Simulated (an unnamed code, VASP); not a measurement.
# Two plane-wave programs on Cu

File INCAR:

```
SYSTEM = Cu
ALGO = Normal
EDIFF = 1E-6
EDIFFG = -0.01
ENCUT = 600
GGA = RE
IBRION = 2
ISIF = 3
ISMEAR = -1
LASPH = .TRUE.
LCHARG = .FALSE.
LREAL = .FALSE.
LWAVE = .FALSE.
NELM = 100
NSW = 60
PREC = Accurate
SIGMA = 0.05
```

KPOINTS

```
k-points
0
G
  12 12 4
  0 0 0
```

POSCAR

```
Cu
1.0
    2.5307640267      0.0000000000      0.0000000000
   -1.2653820134      2.1917059381      0.0000000000
    0.0000000000      0.0000000000      8.2618150800
Cu
4
Direct
    0.6666666667      0.3333333333      0.7500000000
    0.0000000000      0.0000000000      0.5000000000
    0.3333333333      0.6666666667      0.2500000000
    0.0000000000      0.0000000000      0.0000000000
```

The input input.yaml:

```yaml
crystal:
  lattice:
    - [2.5307640267, 0.0, 0.0]
    - [-1.2653820134, 2.1917059381, 0.0]
    - [0.0, 0.0, 8.26181508]
  atoms:
    - { symbol: Cu, position: [0.6666666667, 0.3333333333, 0.75] }
    - { symbol: Cu, position: [0.0, 0.0, 0.5] }
    - { symbol: Cu, position: [0.3333333333, 0.6666666667, 0.25] }
    - { symbol: Cu, position: [0.0, 0.0, 0.0] }
hamiltonian:
  xc: revpbe
  pseudopotentials: { kind: paw }
kpoints:
  mp_grid: { grid: [12, 12, 4] }
scf:
  occupations: { method: fermi_dirac, width: 0.05 }
output:
  forces: true
  stress: true
  eigenvalues: true
relax:
  f_tol: 0.01
  max_steps: 40
  cell: { stress_tol: 0.05 }
```

Alike in both runs: task relaxation of cell and atoms; functional revPBE; k mesh 12 × 12 × 4; occupations fermi-dirac, width 0.05 eV; no spin polarisation.

|  | VASP | unnamed code |
| --- | --- | --- |
| version | VASP 6.6.1 | unnamed code |
| potentials or method | VASP PAW PBE potentials, release 64 (Cu) | unnamed-code PAW |
| plane-wave cutoff (eV) | 600 | 420 |
| valence electrons in the cell | 44 | 76 |

|  | VASP | unnamed code | unnamed code less VASP |
| --- | --- | --- | --- |
| gap on the k mesh at the Fermi level, each at its own relaxed structure (eV) | none | none | - |
| relaxed volume (Å³/atom) | 12.34 | 12.28 | -0.060 |
| relaxed length of the cell vector where the two differ most in proportion (Å) | 8.449 | 8.430 | -0.0196 |

VASP's potentials were made for PBE, not for revPBE. A gap of «none» marks a metal or a gap that the smearing closes. VASP's potentials hold 44 valence electrons a cell and the unnamed code's 76, so a difference there can come from the potentials and not from the codes.

Noted on the unnamed code's run: the plane-wave basis is chosen anew once the cell has moved, so the energies of steps on either side of that aren't comparable.

Cost of the runs:

- unnamed code: 31 s of wall time on 2 threads of an Arm Neoverse V2, started by `dft run input.yaml --threads 2 --pin off --max-ram 5632MiB --backend cpu --events-out ev --progress --plain --runs-dir out`.

Each run was timed once on a host shared with other jobs, which can slow it. The unnamed code's time covers its whole relaxation, of 8 steps. The unnamed code was a development build.
